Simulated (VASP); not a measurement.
Wanted: the native input for a VASP 6.6.1 run.

```
Task                   : single point
Functional             : PBEsol
Potentials or basis    : VASP PAW PBE potentials, release 64 (Bi_d)
Cutoff                 : 500 eV
k mesh                 : 12 × 12 × 12, shifted
Occupations            : fermi-dirac, width 0.05 eV
Spin                   : no spin polarisation
Dipole correction      : no
Further INCAR settings : ALGO = Normal; EDIFF = 1e-06; NBANDS = 14
```

The structure of Bi lies in POSCAR:

```
Bi
1.0
    2.9926608918      0.0000000000      0.0000000000
    0.0000000000      2.9926608918      0.0000000000
    0.0000000000      0.0000000000      2.9926608918
Bi
1
Direct
    0.0000000000      0.0000000000      0.0000000000
```

This isn't the form of Bi at room conditions, which is rhombohedral.

These files were run (other wordings do the same):

INCAR

```
PREC = Accurate
ENCUT = 500
EDIFF = 1E-6
ISMEAR = -1
SIGMA = 0.05
LREAL = F
LASPH = T
NELM = 120
ALGO = Normal
ISIF = 2
LWAVE = F
LCHARG = F
GGA = PS
NBANDS = 14
GGA_COMPAT = F
```

KPOINTS

```
Automatic mesh
0
Gamma
  12 12 12
  0.5 0.5 0.5
```

Potentials or basis: VASP PAW PBE potentials, release 64 (Bi_d).

The run is started by

```bash
$ cat potpaw_PBE.64/Bi_d/POTCAR > POTCAR
$ mpirun -np 1 vasp_std > vasp.out
```

Results of the run:

```yaml
Pressure: 19.7 GPa
Band_gap_on_the_k_mesh: zero (an odd number of electrons rules out a gap without spin polarisation)
```

Caveat: the cell stands under pressure; the PAW data sets were made with another functional, which shifts forces and pressure a little; spin-orbit coupling is left out, which moves the levels of the heavy elements.

Run time: 9.4 s on 1 thread of Intel Xeon 8481C, on a shared host, peak memory 0.14 GiB.
